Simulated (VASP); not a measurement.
# Si (Cmcm) in VASP: a series of runs

Si is run at these levels: PBE; tasks: single point.

Everything below comes from runs of VASP 6.6.1. Logs are shortened: lines on timing, memory, paths and dates and some standing lists are left out, and cuts for length are marked.

## (1) The cell of the first run

It takes space group Cmcm (No. 63, orthorhombic). Conventional cell: a = 3.649 Å, b = 7.020 Å, c = 6.365 Å, α = 90.00°, β = 90.00°, γ = 90.00°. Si (site symmetry m) has 4 Si at 2.31 to 2.47 Å within 3.1 Å.

## (2) Single point, PBE (engineering shear strain xy +0.0000, strain +e along x and -e along y -0.0525)

Input file INCAR:

```
  PREC = Accurate
  ENCUT = 520
  EDIFF = 1E-6
  ISMEAR = 0
  SIGMA = 0.05
  LREAL = F
  LASPH = T
  NELM = 60
  ALGO = Normal
  ISIF = 2
  LWAVE = F
  LCHARG = F
  GGA = PE
  NBANDS = 16
```

Input file KPOINTS:

```
regular mesh
0
Gamma
  12 12 6
```

Input file POSCAR:

```
Si
1.0
    3.6489003888      0.0000000000      0.0000000000
   -1.8244501944      3.5102296098      0.0000000000
    0.0000000000      0.0000000000      6.3646810974
Si
4
Direct
    0.3333333333      0.6666666667      0.0629320729
    0.6666666667      0.3333333333      0.5629320729
    0.3333333333      0.6666666667      0.4370679271
    0.6666666667      0.3333333333      0.9370679271
```

Potentials or basis: VASP PAW PBE potentials, release 64 (Si).

Launch:

```bash
> cat potpaw_PBE.64/Si/POTCAR > POTCAR
> mpirun -np 1 vasp_std > vasp.out
```

OUTCAR:

```text
PREC = Accurate
   ENCUT = 520
   EDIFF = 1E-6
   ISMEAR = 0
   LREAL = F
   LASPH = T
   NELM = 60
   ISIF = 2
   GGA = PE

 ion  position               nearest neighbor table
   1  0.333  0.667  0.063-   4 2.31   4 2.31   3 2.38   4 2.47
   2  0.667  0.333  0.563-   3 2.31   3 2.31   4 2.38   3 2.47
   3  0.333  0.667  0.437-   2 2.31   2 2.31   1 2.38   2 2.47
   4  0.667  0.333  0.937-   1 2.31   1 2.31   2 2.38   1 2.47

  LATTYP: Found a base centered orthorhombic cell.
 ALAT       =     3.6489003888
 B/A-ratio  =     1.9239931134
 C/A-ratio  =     1.7442737316

  Lattice vectors:

 A1 = (   1.8244501944,  -3.5102296098,   0.0000000000)
 A2 = (   1.8244501944,   3.5102296098,   0.0000000000)
 A3 = (   0.0000000000,   0.0000000000,   6.3646810974)

Analysis of symmetry for initial positions (statically):
=====================================================================
 Subroutine PRICEL returns:
 Original cell was already a primitive cell.

 Routine SETGRP: Setting up the symmetry group for a
 base centered orthorhombic supercell.

 Subroutine GETGRP returns: Found  8 space group operations
 (whereof  4 operations were pure point group operations)
 out of a pool of  8 trial point group operations.

The static configuration has the point symmetry C_2h.
 The point group associated with its full space group is D_2h.

Analysis of symmetry for dynamics (positions and initial velocities):
=====================================================================
 Subroutine PRICEL returns:
 Original cell was already a primitive cell.

 Routine SETGRP: Setting up the symmetry group for a
 base centered orthorhombic supercell.

 Subroutine GETGRP returns: Found  8 space group operations
 (whereof  4 operations were pure point group operations)
 out of a pool of  8 trial point group operations.

The dynamic configuration has the point symmetry C_2h.
 The point group associated with its full space group is D_2h.

 Subroutine INISYM returns: Found  8 space group operations
 (whereof  4 operations are pure point group operations),
 and found     1 'primitive' translations

----------------------------------------------------------------------------------------

                                     Primitive cell

  volume of cell :      81.5219

  direct lattice vectors                    reciprocal lattice vectors
     3.648900389  0.000000000  0.000000000     0.274055166  0.142440825  0.000000000
    -1.824450194  3.510229610  0.000000000     0.000000000  0.284881649  0.000000000
[... 92 lines left out ...]
   NSW    =      0    number of steps for IOM
   IBRION =     -1    ionic relax: 0-MD 1-quasi-New 2-CG
   NFREE  =      0    steps in history (QN), initial steepest desc. (CG)
   ISIF   =      2    stress and relaxation
   ISYM   =      2    0-nonsym 1-usesym 2-fastsym
   POTIM  = 0.5000    time-step for ionic-motion
   TEBEG  =    0.0;   TEEND  =   0.0 temperature during run
   PSTRESS=    0.0 pullay stress
   NELECT =      16.0000    total number of electrons
   NUPDOWN=      -1.0000    fix difference up-down
   EMIN   =  10.00;   EMAX   =-10.00  energy-range for DOS
   EFERMI =   0.00;   METHOD = LEGACY
   ISMEAR =     0;   SIGMA  =   0.05  broadening in eV -4-tet -1-fermi 0-gaus
   EFERMI_NEDOS =   21; number of points for ismear=-14 and -15
   IALGO  =     38    algorithm
   IMIX   =      4    mixing-type and parameters
     AMIX     =   0.40;   BMIX     =  1.00
     AMIX_MAG =   1.60;   BMIX_MAG =  1.00
  volume/ion in A,a.u.               =      20.38       137.53
  Fermi-wavevector in a.u.,A,eV,Ry     =   0.951386  1.797859 12.315114  0.905135
  Thomas-Fermi vector in A             =   2.079851
   LORBIT       =      0    0 simple, 1 ext, 2 COOP (PROOUT), +10 PAW based schemes
   GGA     = PE    functional components
   LHFCALC =     F    Hartree Fock is set to
   AEXX    =    0.0000 exact exchange contribution
   IVDW    =     0    specifies the selected vdW correction
   LEPSILON=     F    determine dielectric tensor
   LRPA    =     F    only Hartree local field effects (RPA)
 non-spin polarized calculation
 Gauss-broadening in eV      SIGMA  =   0.05
  energy-cutoff  :      520.00
  volume of cell :       81.52
 maximum number of plane-waves:      2224
   NGX = 13   NGY = 15   NGZ = 23

 number of electron      16.0000001 magnetization

 Free energy of the ion-electron system (eV)
  ---------------------------------------------------
  ext. energy  EPLUGINS =         0.00000000
  ---------------------------------------------------
  free energy    TOTEN  =       -21.41916650 eV

  energy without entropy =      -21.41897528  energy(sigma->0) =      -21.41907089

 E-fermi :   6.0723     XC(G=0):  -9.3391

 val. band max:        6.0323269123   @ k =   0.5000  -0.0000   0.0000
 cond. band min:       6.0733569556   @ k =   0.0000   0.0833   0.0000
 fundamental gap:      0.0410300433
 Fermi energy:         6.0723221419

 k-point     1 :       0.0000    0.0000    0.0000
  band No.  band energies     occupation
      1      -6.2194      2.00000
      2      -3.9810      2.00000
      3      -1.2663      2.00000
      4       4.0895      2.00000
      5       4.7281      2.00000
      6       5.5503      2.00000
[... 433 lines left out ...]
      3      -1.2296      2.00000
      4      -0.1784      2.00000
      5       1.1925      2.00000
      6       2.0649      2.00000
[... 8 lines left out ...]
     15      12.0811      0.00000
     16      12.7433      0.00000

 [... further k-points ...]

------------------------ aborting loop because EDIFF is reached ----------------------------------------

  FORCE on cell =-STRESS in cart. coord.  units (eV):
  Direction    XX          YY          ZZ          XY          YZ          ZX
  --------------------------------------------------------------------------------------
  -------------------------------------------------------------------------------------
  Total        4.9843880     -3.8378034      0.0052122      0.0000000      0.0000000      0.0000000
  in kB       97.9598791    -75.4256600      0.1024372      0.0000000      0.0000000      0.0000000
  external PRESSURE =       7.5455521 kB  Pullay stress =       0.0000000 kB

 VOLUME and BASIS-vectors are now :
 -----------------------------------------------------------------------------
  energy-cutoff  :      520.00
  volume of cell :       81.52
      direct lattice vectors                 reciprocal lattice vectors
     3.648900389  0.000000000  0.000000000     0.274055166  0.142440825  0.000000000
    -1.824450194  3.510229610  0.000000000     0.000000000  0.284881649  0.000000000
     0.000000000  0.000000000  6.364681097     0.000000000  0.000000000  0.157117063

 POSITION                                       TOTAL-FORCE (eV/Angst)
 -----------------------------------------------------------------------------------
     -0.00000      2.34015      0.40054        -0.000000      0.670214      0.080391
      1.82445      1.17008      3.58288         0.000000     -0.670214      0.080391
     -0.00000      2.34015      2.78180        -0.000000      0.670214     -0.080391
      1.82445      1.17008      5.96414         0.000000     -0.670214     -0.080391
 -----------------------------------------------------------------------------------
    total drift:                               -0.000000      0.000000     -0.000000

  FREE ENERGIE OF THE ION-ELECTRON SYSTEM (eV)
  ---------------------------------------------------
  free  energy   TOTEN  =       -21.4191665008 eV

  energy  without entropy=      -21.4189752768  energy(sigma->0) =      -21.41907089
```

stdout:

```text
POSCAR found type information on POSCAR Si
 POSCAR found :  1 types and       4 ions
 scaLAPACK will be used
 LDA part: xc-table for (Slater+PW92), standard interpolation
 POSCAR, INCAR and KPOINTS ok, starting setup
 FFT: planning ... GRIDC
 FFT: planning ... GRID_SOFT
 FFT: planning ... GRID
 WAVECAR not read
 entering main loop
```

It took 65 s on 1 thread of Intel Xeon 6975P-C (Granite Rapids), shared host; peak memory 0.29 GiB.

Results:

```yaml
Free_energy: -21.4192 eV
Pressure: 0.8 GPa
Largest_force: 0.675 eV/Å
Band_gap_on_the_k_mesh: zero (bands 8 and 9 overlap by 0.14 eV)
```

Forces on the atoms (eV/Å):
```
Si   0.000  0.670  0.080
Si   0.000 -0.670  0.080
Si   0.000  0.670 -0.080
Si   0.000 -0.670 -0.080
```

Caveat: the cell differs from its parent crystal (engineering shear strain xy +0.0000, strain +e along x and -e along y -0.0525); the stress differs along the axes, from -8 to 10 GPa; semilocal functionals underestimate gaps, and a narrow one can read as zero.

(Part 1 of 3 ends here.)

The gap in the log of VASP goes by the Fermi energy; the results here count the filled bands.